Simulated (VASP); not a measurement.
Wanted: the native input for a VASP 6.6.1 run.

```
Task                   : single point
Functional             : PBE
Potentials or basis    : VASP PAW PBE potentials, release 64 (Ti_sv, Ge_d, Ru_pv)
Cutoff                 : 500 eV
k mesh                 : 5 × 5 × 3
Occupations            : gaussian, width 0.2 eV
Spin                   : no spin polarisation
Dipole correction      : no
Further INCAR settings : ALGO = Normal; EDIFF = 1e-06; NBANDS = 50
```

The structure of TiGeRu4 lies in POSCAR:

```
TiGeRu4
1.0
    4.3210389755     -0.0000000036      0.0000000000
   -2.1605194846      3.7421295253      0.0000000000
    0.0000000000      0.0000000000      5.4486228431
Ti Ge Ru
1 1 4
Direct
    0.0000000000      0.0000000000      0.0000000000
    0.0000000000      0.0000000000      0.5000000000
    0.3333333333      0.6666666667      0.7350604540
    0.3333333333      0.6666666667      0.2649395460
    0.6666666667      0.3333333333      0.7350604540
    0.6666666667      0.3333333333      0.2649395460
```

The cell was generated, and may not be a known phase.

The input as run:

INCAR

```
PREC = Accurate
ENCUT = 500
EDIFF = 1E-6
ISMEAR = 0
SIGMA = 0.2
LREAL = F
LASPH = T
NELM = 120
ALGO = Normal
ISIF = 2
LWAVE = F
LCHARG = T
GGA = PE
LELF = T
LVHAR = T
NBANDS = 50
GGA_COMPAT = F
```

KPOINTS

```
regular mesh
0
Gamma
  5 5 3
```

Potentials or basis: VASP PAW PBE potentials, release 64 (Ti_sv, Ge_d, Ru_pv).

Launch:

```sh
$ cat potpaw_PBE.64/Ti_sv/POTCAR potpaw_PBE.64/Ge_d/POTCAR potpaw_PBE.64/Ru_pv/POTCAR > POTCAR
$ mpirun -np 1 vasp_std > vasp.out
```

It gave:

```yaml
Pressure: 0.2 GPa
Largest_force: 0.013 eV/Å
Band_gap_on_the_k_mesh: zero (bands 41 and 42 overlap by 0.62 eV)
```

Caveat: the k points lie up to 0.38 Å⁻¹ apart, too coarse for converged energies and pressures of a metal.

It took 40 s on 1 thread of Intel(R) Xeon(R) Processor (Emerald Rapids), with other jobs on the host, peak memory 0.21 GiB.
